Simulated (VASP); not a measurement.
Wanted: the native input for a VASP 6.6.1 run.

```yaml
Task: single point
Functional: r2SCAN
Potentials_or_basis: VASP PAW PBE potentials, release 64 (Pt, Se)
Cutoff: 550 eV
k_mesh: 4 × 4 × 4
Occupations: gaussian, width 0.01 eV
Spin: no spin polarisation
Dipole_correction: no
Further_INCAR_settings: ALGO = Normal; EDIFF = 1e-06; NBANDS = 18
```

Crystal: PtSe2.

```xyz
3
Lattice="1.8457 1.0656 5.7607 -1.8457 1.0656 5.7607 0.0000 -2.1312 5.7607" Properties=species:S:1:pos:R:3 pbc="T T T"
Pt    0.0000    0.0000    0.0000
Se    0.0000    0.0000    4.4377
Se    0.0000    0.0000   12.8444
```

One way to write it, as run:

POSCAR

```
PtSe2
1.0
    1.8457016919      1.0656163687      5.7607123393
   -1.8457016919      1.0656163687      5.7607123393
    0.0000000000     -2.1312327373      5.7607123393
Pt Se
1 2
Direct
    0.0000000000      0.0000000000      0.0000000000
    0.2567812155      0.2567812155      0.2567812155
    0.7432187845      0.7432187845      0.7432187845
```

INCAR.step1

```
ALGO = Normal ; EDIFF = 1E-5
ENCUT = 550 ; GGA = PE
GGA_COMPAT = F ; ISMEAR = 0
LASPH = T ; LCHARG = F
LREAL = F ; LWAVE = T
NBANDS = 18 ; NELM = 120
PREC = Accurate ; SIGMA = 0.01
```

INCAR.step2

```
ALGO = Normal ; EDIFF = 1E-6
ENCUT = 550 ; GGA_COMPAT = F
ISIF = 2 ; ISMEAR = 0
ISTART = 1 ; LASPH = T
LCHARG = T ; LELF = T
LMIXTAU = T ; LREAL = F
LVHAR = T ; LWAVE = F
METAGGA = R2SCAN ; NBANDS = 18
NELM = 120 ; PREC = Accurate
SIGMA = 0.01
```

KPOINTS

```
k-points
0
Gamma
  4 4 4
```

Potentials or basis: VASP PAW PBE potentials, release 64 (Pt, Se).

Launch:

```sh
$ cat potpaw_PBE.64/Pt/POTCAR potpaw_PBE.64/Se/POTCAR > POTCAR
$ cp INCAR.step1 INCAR
$ mpirun -np 1 vasp_std > vasp.out
$ cp INCAR.step2 INCAR
$ mpirun -np 1 vasp_std > vasp.out
```

Results of the run:

```json
{
  "Pressure": "1.3 GPa",
  "Largest force": "0.016 eV/Å",
  "Band gap on the k mesh": "0.52 eV (least direct gap 1.00 eV)"
}
```

Caveat: the k points lie up to 0.50 Å⁻¹ apart; the PAW data sets were made with another functional, which shifts forces and pressure a little; spin-orbit coupling is left out, which moves the levels of the heavy elements.

Wall time 3.4 min on 1 thread of AMD EPYC 7R43 64-Core Processor (Zen 3) (shared host), peak memory 0.31 GiB.
